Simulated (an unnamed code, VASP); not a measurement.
Ca2TeSe in VASP and in the unnamed code

```
CELL_PARAMETERS angstrom
2.17460 1.25551 7.12899
-2.17460 1.25551 7.12899
0.00000 -2.51102 7.12899
ATOMIC_POSITIONS crystal
Se 0.00000 0.00000 0.00000
Te 0.50000 0.50000 0.50000
Ca 0.25538 0.25538 0.25538
Ca 0.74462 0.74462 0.74462
```

Alike in both runs: task single point; functional PBE; k mesh 8 × 8 × 8; no spin polarisation.

|  | VASP | unnamed code |
| --- | --- | --- |
| version | VASP 6.6.1 | unnamed code |
| potentials or method | VASP PAW PBE potentials, release 64 (Se, Te, Ca_sv) | plane waves, PAW |
| plane-wave cutoff (eV) | 520 | 420 |
| occupations | gaussian, width 0.01 eV | fixed |
| valence electrons in the cell | 32 | 52 |

```csv
,VASP,unnamed code,unnamed code less VASP
gap on the k mesh at the Fermi level (eV),1.54,1.55,+0.011
pressure (GPa),0.5,0.4,-0.13
rms of the force components (eV/Å),0.004,0.003,-0.0007
```

Atom by atom the forces differ by 0.001 eV/Å (rms over components). VASP's potentials hold 32 valence electrons a cell and the unnamed code's 52, so a difference there can come from the potentials and not from the codes.

Neither program's run includes spin-orbit coupling.

How long it took:

- unnamed code: 15 s of wall time on 2 threads of an Arm Neoverse N1, started by `dft run input.yaml --threads 2 --pin off --max-ram 2764MiB --backend cpu --events-out ev --progress --plain --runs-dir out`.

Each run was timed once on a shared host, so it is rough. A run may also have computed things that aren't shown. The unnamed code was a development build.
